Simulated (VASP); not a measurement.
Wanted: the native input for a VASP 6.6.1 run.

| Quantity | Value |
| --- | --- |
| Task | single point |
| Functional | PBE |
| Potentials or basis | VASP PAW PBE potentials, release 64 (C, Zn) |
| Cutoff | 600 eV |
| k mesh | 8 × 8 × 8 |
| Occupations | fermi-dirac, width 0.02 eV |
| Spin | no spin polarisation |
| Dipole correction | no |
| Further INCAR settings | ALGO = Normal; EDIFF = 1e-06; NBANDS = 21 |

The structure of Zn2C lies in POSCAR:

```
Zn2C
1.0
    0.0221703616      2.5779490272      2.5779490272
    2.5779490272      0.0221703616      2.5779490272
    2.6001193888      2.6001193888      0.0000000000
C Zn
1 2
Direct
    0.0000000000      0.0000000000      0.0000000000
    0.2500000000      0.2500000000      0.2500000000
    0.7500000000      0.7500000000      0.7500000000
```

This cell differs from its parent crystal: shear xy strain +1.7%.

One way to write it, as run:

INCAR

```
SYSTEM = Zn2C
  PREC = Accurate
  ENCUT = 600
  EDIFF = 1E-6
  ISMEAR = -1
  SIGMA = 0.02
  LREAL = .False.
  LASPH = .True.
  NELM = 120
  ALGO = Normal
  ISIF = 2
  LWAVE = .False.
  LCHARG = .False.
  GGA = PE
  NBANDS = 21
  GGA_COMPAT = .False.
```

KPOINTS

```
Automatic mesh
0
Gamma
  8 8 8
  0 0 0
```

Potentials or basis: VASP PAW PBE potentials, release 64 (C, Zn).

Launch:

```bash
$ cat potpaw_PBE.64/C/POTCAR potpaw_PBE.64/Zn/POTCAR > POTCAR
$ mpirun -np 1 vasp_std > vasp.out
```

Results of the run:

The pressure is 4.9 GPa, the largest force is 0.007 eV/Å and the band gap on the k mesh is 0.03 eV.

Caveat: the cell differs from its parent crystal (shear xy strain +1.7%); the cell stands under pressure; the structure was generated, so it needn't be the stable form of Zn2C.

It took 77 s on 1 thread of Intel Xeon 8259CL, with other jobs on the host, peak memory 0.22 GiB.
